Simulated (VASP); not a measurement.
# Na2S (Fm-3m) in VASP: further runs

Runs on Na2S. Level: PBEsol. Tasks: single point.

Program: VASP 6.6.1. These are calculated values, not measurements. Logs are shortened: lines on timing, memory, paths and dates and some standing lists are left out, and cuts for length are marked.

**1. The cell of the first run**

It takes space group Fm-3m (No. 225, cubic). The conventional cell has a = 6.413 Å, b = 6.413 Å, c = 6.413 Å, α = 90.00°, β = 90.00°, γ = 90.00°. Within 3.7 Å of S (site symmetry m-3m) lie 8 Na at 2.78 Å. Na (site symmetry -43m) has 4 S at 2.78 Å and 6 Na at 3.21 Å within 3.7 Å.

**2. Single point, PBEsol (21.98 Å³/atom)**

Contents of INCAR:

```
SYSTEM = Na2S
  PREC = Accurate
  ENCUT = 500
  EDIFF = 1E-6
  ISMEAR = -1
  SIGMA = 0.05
  LREAL = .False.
  LASPH = .True.
  NELM = 120
  ALGO = Normal
  ISIF = 2
  LWAVE = .False.
  LCHARG = .False.
  GGA = PS
  NBANDS = 17
  GGA_COMPAT = .False.
```

Contents of KPOINTS:

```
Automatic mesh
0
Gamma
  7 7 7
  0 0 0
```

Contents of POSCAR:

```
Na2S
1.0
    0.0000000000      3.2066751269      3.2066751269
    3.2066751269      0.0000000000      3.2066751269
    3.2066751269      3.2066751269      0.0000000000
S Na
1 2
Direct
    0.0000000000      0.0000000000      0.0000000000
    0.7500000000      0.7500000000      0.7500000000
    0.2500000000      0.2500000000      0.2500000000
```

Potentials or basis: VASP PAW PBE potentials, release 64 (S, Na_pv).

Command:

```sh
> cat potpaw_PBE.64/S/POTCAR potpaw_PBE.64/Na_pv/POTCAR > POTCAR
> mpirun -np 1 vasp_std > vasp.out
```

OUTCAR:

```text
SYSTEM = Na2S
   PREC = Accurate
   ENCUT = 500
   EDIFF = 1E-6
   ISMEAR = -1
   LREAL = .False.
   LASPH = .True.
   NELM = 120
   ISIF = 2
   GGA = PS

 ion  position               nearest neighbor table
   1  0.000  0.000  0.000-   2 2.78   2 2.78   2 2.78   2 2.78   3 2.78   3 2.78   3 2.78   3 2.78

   2  0.750  0.750  0.750-   1 2.78   1 2.78   1 2.78   1 2.78
   3  0.250  0.250  0.250-   1 2.78   1 2.78   1 2.78   1 2.78

  LATTYP: Found a face centered cubic cell.
 ALAT       =     6.4133502538

  Lattice vectors:

 A1 = (   0.0000000000,   3.2066751269,   3.2066751269)
 A2 = (   3.2066751269,   0.0000000000,   3.2066751269)
 A3 = (   3.2066751269,   3.2066751269,   0.0000000000)

Analysis of symmetry for initial positions (statically):
=====================================================================
 Subroutine PRICEL returns:
 Original cell was already a primitive cell.

 Routine SETGRP: Setting up the symmetry group for a
 face centered cubic supercell.

 Subroutine GETGRP returns: Found 48 space group operations
 (whereof 48 operations were pure point group operations)
 out of a pool of 48 trial point group operations.

The static configuration has the point symmetry O_h .

Analysis of symmetry for dynamics (positions and initial velocities):
=====================================================================
 Subroutine PRICEL returns:
 Original cell was already a primitive cell.

 Routine SETGRP: Setting up the symmetry group for a
 face centered cubic supercell.

 Subroutine GETGRP returns: Found 48 space group operations
 (whereof 48 operations were pure point group operations)
 out of a pool of 48 trial point group operations.

The dynamic configuration has the point symmetry O_h .

 Subroutine INISYM returns: Found 48 space group operations
 (whereof 48 operations are pure point group operations),
 and found     1 'primitive' translations

----------------------------------------------------------------------------------------

                                     Primitive cell

  volume of cell :      65.9470

  direct lattice vectors                    reciprocal lattice vectors
     0.000000000  3.206675127  3.206675127    -0.155924745  0.155924745  0.155924745
     3.206675127  0.000000000  3.206675127     0.155924745 -0.155924745  0.155924745
     3.206675127  3.206675127  0.000000000     0.155924745  0.155924745 -0.155924745

  length of vectors
     4.534923455  4.534923455  4.534923455     0.270069580  0.270069580  0.270069580

  position of ions in fractional coordinates (direct lattice)
     0.000000000  0.000000000  0.000000000
     0.750000000  0.750000000  0.750000000
     0.250000000  0.250000000  0.250000000

  ion indices of the primitive-cell ions
   primitive index   ion index
                 1           1
                 2           2
                 3           3

----------------------------------------------------------------------------------------

 KPOINTS: Automatic mesh

Automatic generation of k-mesh.
 Grid dimensions read from file:
 generate k-points for:    7    7    7

 Generating k-lattice:

  Cartesian coordinates                     Fractional coordinates (reciprocal lattice)
    -0.022274964  0.022274964  0.022274964     0.142857143  0.000000000  0.000000000
     0.022274964 -0.022274964  0.022274964     0.000000000  0.142857143  0.000000000
     0.022274964  0.022274964 -0.022274964     0.000000000  0.000000000  0.142857143

  Length of vectors
     0.038581369  0.038581369  0.038581369

  Shift w.r.t. Gamma in fractional coordinates (k-lattice)
     0.000000000  0.000000000  0.000000000

 Subroutine IBZKPT returns following result:
 ===========================================

 Found     20 irreducible k-points:

 Following reciprocal coordinates:
            Coordinates               Weight
  0.000000  0.000000  0.000000      1.000000
  0.142857  0.000000  0.000000      8.000000
  0.285714  0.000000  0.000000      8.000000
  0.428571  0.000000  0.000000      8.000000
  0.142857  0.142857  0.000000      6.000000
  0.285714  0.142857  0.000000     24.000000
[... 12 lines left out ...]
 -0.428571  0.428571  0.142857     24.000000
 -0.285714  0.428571  0.142857     24.000000
   k-points           NKPTS =     20   k-points in BZ     NKDIM =     20   number of bands    NBANDS=     17
   number of dos      NEDOS =    301   number of ions     NIONS =      3
   total plane-waves  NPLWV =  46656
   dimension x,y,z NGX =    36 NGY =   36 NGZ =   36
   dimension x,y,z NGXF=    72 NGYF=   72 NGZF=   72
   ions per type =               1   2
   NGX,Y,Z   is equivalent  to a cutoff of  13.20, 13.20, 13.20 a.u.
   NGXF,Y,Z  is equivalent  to a cutoff of  26.39, 26.39, 26.39 a.u.
 SYSTEM =  Na2S
   PREC   = accura    normal or accurate (medium, high low for compatibility)
   ISTART =      0    job   : 0-new  1-cont  2-samecut
   ICHARG =      2    charge: 1-file 2-atom 10-const
   ISPIN  =      1    spin polarized calculation?
   LNONCOLLINEAR =      F non collinear calculations
   LSORBIT =      F    spin-orbit coupling
   LASPH  =      T    aspherical Exc in radial PAW
   ENCUT  =  500.0 eV  36.75 Ry    6.06 a.u.   8.27  8.27  8.27*2*pi/ulx,y,z
   NELM   =    120;   NELMIN=  2; NELMDL= -5     # of ELM steps
   EDIFF  = 0.1E-05   stopping-criterion for ELM
   LREAL  =      F    real-space projection
   EDIFFG = 0.1E-04   stopping-criterion for IOM
   NSW    =      0    number of steps for IOM
   IBRION =     -1    ionic relax: 0-MD 1-quasi-New 2-CG
   NFREE  =      0    steps in history (QN), initial steepest desc. (CG)
   ISIF   =      2    stress and relaxation
   ISYM   =      2    0-nonsym 1-usesym 2-fastsym
   POTIM  = 0.5000    time-step for ionic-motion
   TEBEG  =    0.0;   TEEND  =   0.0 temperature during run
   PSTRESS=    0.0 pullay stress
   NELECT =      20.0000    total number of electrons
   NUPDOWN=      -1.0000    fix difference up-down
   EMIN   =  10.00;   EMAX   =-10.00  energy-range for DOS
   EFERMI =   0.00;   METHOD = LEGACY
   ISMEAR =    -1;   SIGMA  =   0.05  broadening in eV -4-tet -1-fermi 0-gaus
   EFERMI_NEDOS =   21; number of points for ismear=-14 and -15
   IALGO  =     38    algorithm
   IMIX   =      4    mixing-type and parameters
     AMIX     =   0.40;   BMIX     =  1.00
     AMIX_MAG =   1.60;   BMIX_MAG =  1.00
  volume/ion in A,a.u.               =      21.98       148.34
  Fermi-wavevector in a.u.,A,eV,Ry     =   1.099900  2.078510 16.460056  1.209780
  Thomas-Fermi vector in A             =   2.236302
   LORBIT       =      0    0 simple, 1 ext, 2 COOP (PROOUT), +10 PAW based schemes
   GGA     = PS    functional components
   LHFCALC =     F    Hartree Fock is set to
   AEXX    =    0.0000 exact exchange contribution
   IVDW    =     0    specifies the selected vdW correction
   LEPSILON=     F    determine dielectric tensor
   LRPA    =     F    only Hartree local field effects (RPA)
 non-spin polarized calculation
  energy-cutoff  :      500.00
  volume of cell :       65.95
 maximum number of plane-waves:      1691
 NGX is ok and might be reduce to    36
   NGX = 17   NGY = 17   NGZ = 17

 number of electron      19.9999998 magnetization

 Free energy of the ion-electron system (eV)
  ---------------------------------------------------
  ext. energy  EPLUGINS =         0.00000000
  ---------------------------------------------------
  free energy    TOTEN  =       -10.36233916 eV

  energy without entropy =      -10.36233916  energy(sigma->0) =      -10.36233916

 E-fermi :   1.4764     XC(G=0):  -8.1818

 val. band max:        0.3717626533   @ k =   0.0000   0.0000   0.0000
 cond. band min:       2.9296924818   @ k =   0.0000   0.0000   0.0000
 fundamental gap:      2.5579298285
 Fermi energy:         1.4763667241

 k-point     1 :       0.0000    0.0000    0.0000
  band No.  band energies     occupation
      1     -21.5770      2.00000
      2     -21.5770      2.00000
      3     -21.5770      2.00000
      4     -21.5106      2.00000
      5     -21.5106      2.00000
      6     -21.5106      2.00000
[... 9 lines left out ...]
     16       9.8052      0.00000
     17      11.7902      0.00000

 k-point     2 :       0.1429    0.0000    0.0000
  band No.  band energies     occupation
      1     -21.5750      2.00000
      2     -21.5739      2.00000
      3     -21.5739      2.00000
      4     -21.5158      2.00000
      5     -21.5141      2.00000
      6     -21.5141      2.00000
[... 9 lines left out ...]
     16       9.3798      0.00000
     17      11.2503      0.00000

 k-point     3 :       0.2857    0.0000    0.0000
  band No.  band energies     occupation
      1     -21.5692      2.00000
      2     -21.5653      2.00000
      3     -21.5653      2.00000
      4     -21.5290      2.00000
      5     -21.5238      2.00000
      6     -21.5238      2.00000
[... 9 lines left out ...]
     16       9.8886      0.00000
     17      10.9072      0.00000

 k-point     4 :       0.4286    0.0000    0.0000
  band No.  band energies     occupation
      1     -21.5598      2.00000
      2     -21.5524      2.00000
      3     -21.5524      2.00000
      4     -21.5443      2.00000
      5     -21.5375      2.00000
      6     -21.5375      2.00000
[... 9 lines left out ...]
     16      11.3051      0.00000
     17      11.6067      0.00000
[... 263 lines left out ...]
      1     -21.5930      2.00000
      2     -21.5839      2.00000
      3     -21.5551      2.00000
      4     -21.5385      2.00000
      5     -21.5132      2.00000
      6     -21.5043      2.00000
[... 9 lines left out ...]
     16      11.3100      0.00000
     17      12.7097      0.00000

 k-point    19 :      -0.4286    0.4286    0.1429
  band No.  band energies     occupation
      1     -21.6038      2.00000
      2     -21.5937      2.00000
      3     -21.5740      2.00000
      4     -21.5191      2.00000
      5     -21.5004      2.00000
      6     -21.4989      2.00000
[... 9 lines left out ...]
     16      11.7035      0.00000
     17      13.0818      0.00000

 k-point    20 :      -0.2857    0.4286    0.1429
  band No.  band energies     occupation
      1     -21.6042      2.00000
      2     -21.5934      2.00000
      3     -21.5574      2.00000
      4     -21.5361      2.00000
      5     -21.5026      2.00000
      6     -21.4968      2.00000
[... 9 lines left out ...]
     16      11.1018      0.00000
     17      13.2483      0.00000

------------------------ aborting loop because EDIFF is reached ----------------------------------------

  FORCE on cell =-STRESS in cart. coord.  units (eV):
  Direction    XX          YY          ZZ          XY          YZ          ZX
  --------------------------------------------------------------------------------------
  -------------------------------------------------------------------------------------
  Total        0.5670005      0.5670005      0.5670005      0.0000000      0.0000000      0.0000000
  in kB       13.7752387     13.7752387     13.7752387      0.0000000      0.0000000      0.0000000
  external PRESSURE =      13.7752387 kB  Pullay stress =       0.0000000 kB

 VOLUME and BASIS-vectors are now :
 -----------------------------------------------------------------------------
  energy-cutoff  :      500.00
  volume of cell :       65.95
      direct lattice vectors                 reciprocal lattice vectors
     0.000000000  3.206675127  3.206675127    -0.155924745  0.155924745  0.155924745
     3.206675127  0.000000000  3.206675127     0.155924745 -0.155924745  0.155924745
     3.206675127  3.206675127  0.000000000     0.155924745  0.155924745 -0.155924745

 POSITION                                       TOTAL-FORCE (eV/Angst)
 -----------------------------------------------------------------------------------
      0.00000      0.00000      0.00000        -0.000000     -0.000000      0.000000
      4.81001      4.81001      4.81001        -0.000000     -0.000000     -0.000000
      1.60334      1.60334      1.60334         0.000000      0.000000      0.000000
 -----------------------------------------------------------------------------------
    total drift:                                0.000000      0.000000      0.000000

  FREE ENERGIE OF THE ION-ELECTRON SYSTEM (eV)
  ---------------------------------------------------
  free  energy   TOTEN  =       -10.3623391645 eV

  energy  without entropy=      -10.3623391645  energy(sigma->0) =      -10.36233916
```

Wall time 14 s (1 thread of Intel Xeon 6975P-C (Granite Rapids), shared host); peak memory 0.19 GiB.

Results:

```yaml
Free_energy: -10.3623 eV
Pressure: 1.4 GPa
Band_gap_on_the_k_mesh: 2.56 eV
```

Caveat: the PAW data sets were made with another functional, which shifts forces and pressure a little.

**3. Single point, PBEsol (22.45 Å³/atom)**

This run uses another cell than the first one, of 22.45 Å³/atom.

Contents of INCAR:

```
SYSTEM = Na2S
  ALGO = Normal
  EDIFF = 1E-6
  ENCUT = 500
  GGA = PS
  GGA_COMPAT = .FALSE.
  ISIF = 2
  ISMEAR = -1
  LASPH = .TRUE.
  LCHARG = .FALSE.
  LREAL = .FALSE.
  LWAVE = .FALSE.
  NBANDS = 17
  NELM = 120
  PREC = Accurate
  SIGMA = 0.05
```

Contents of KPOINTS:

```
k-points
0
G
  7 7 7
  0 0 0
```

Contents of POSCAR:

```
Na2S
1.0
    0.0000000000      3.2292580901      3.2292580901
    3.2292580901      0.0000000000      3.2292580901
    3.2292580901      3.2292580901      0.0000000000
S Na
1 2
Direct
    0.0000000000      0.0000000000      0.0000000000
    0.7500000000      0.7500000000      0.7500000000
    0.2500000000      0.2500000000      0.2500000000
```

Potentials or basis: VASP PAW PBE potentials, release 64 (S, Na_pv).

Command:

```sh
> cat potpaw_PBE.64/S/POTCAR potpaw_PBE.64/Na_pv/POTCAR > POTCAR
> mpirun -np 1 vasp_std > vasp.out
```

Run time: 18 s. Hardware: 1 thread of Intel Xeon 6975P-C (Granite Rapids), shared host; peak memory 0.19 GiB.

It converged, with:

| Quantity | Value |
| --- | --- |
| Free energy | -10.3716 eV |
| Pressure | 0.7 GPa |
| Band gap on the k mesh | 2.49 eV |

Levels at points of the mesh, in eV from the valence-band top:
```csv
k point,band 8,band 9,band 10,band 11,band 12,band 13
"(0.00, 0.00, 0.00)",0.00,0.00,0.00,2.49,7.79,7.79
```

Caveat: the PAW data sets were made with another functional, which shifts forces and pressure a little.

**4. Single point, PBEsol (22.92 Å³/atom)**

This run uses another cell than the first one, of 22.92 Å³/atom.

Contents of INCAR:

```
SYSTEM = Na2S
PREC = Accurate
ENCUT = 500
EDIFF = 1E-6
ISMEAR = -1
SIGMA = 0.05
LREAL = .False.
LASPH = .True.
NELM = 120
ALGO = Normal
ISIF = 2
LWAVE = .False.
LCHARG = .False.
GGA = PS
NBANDS = 17
GGA_COMPAT = .False.
```

Contents of KPOINTS:

```
regular mesh
0
Gamma
  7 7 7
  0 0 0
```

Contents of POSCAR:

```
Na2S
1.0
    0.0000000000      3.2515295394      3.2515295394
    3.2515295394      0.0000000000      3.2515295394
    3.2515295394      3.2515295394      0.0000000000
S Na
1 2
Direct
    0.0000000000      0.0000000000      0.0000000000
    0.7500000000      0.7500000000      0.7500000000
    0.2500000000      0.2500000000      0.2500000000
```

Command:

```sh
> cat potpaw_PBE.64/S/POTCAR potpaw_PBE.64/Na_pv/POTCAR > POTCAR
> mpirun -np 1 vasp_std > vasp.out
```

Run time: 18 s. Hardware: 1 thread of Intel Xeon 6975P-C (Granite Rapids), shared host; peak memory 0.19 GiB.

Results (log left out):

```
Free energy            : -10.3750 eV
Pressure               : 0.0 GPa
Band gap on the k mesh : 2.42 eV
```

Levels at points of the mesh, in eV from the valence-band top:
```
           k point  band 6  band 7  band 8  band 9  band 10  band 11  band 12  band 13  band 14  band 15
(0.00, 0.00, 0.00)  -21.97  -10.15    0.00    0.00     0.00     2.42     7.72     7.72     7.72     9.34
```

Caveat: the PAW data sets were made with another functional, which shifts forces and pressure a little.

**5. The runs side by side**

| cell | gap on the mesh (eV) | pressure (GPa) |
| --- | --- | --- |
| a = 4.535 Å, angles 60.0°, 3 atoms | 2.56 | 1.4 |
| a = 4.567 Å, angles 60.0°, 3 atoms | 2.49 | 0.7 |
| a = 4.598 Å, angles 60.0°, 3 atoms | 2.42 | 0.0 |

Alike in all rows: task single point; level PBEsol; potentials or basis VASP PAW PBE potentials, release 64 (S, Na_pv); no spin polarisation; k mesh 7 × 7 × 7; cutoff (eV) 500; smearing fermi-dirac 0.05 eV.

Caveats: the PAW data sets were made with another functional, which shifts forces and pressure a little.

Total energies depend on the potentials used, so only differences within one code and one set of settings carry meaning.
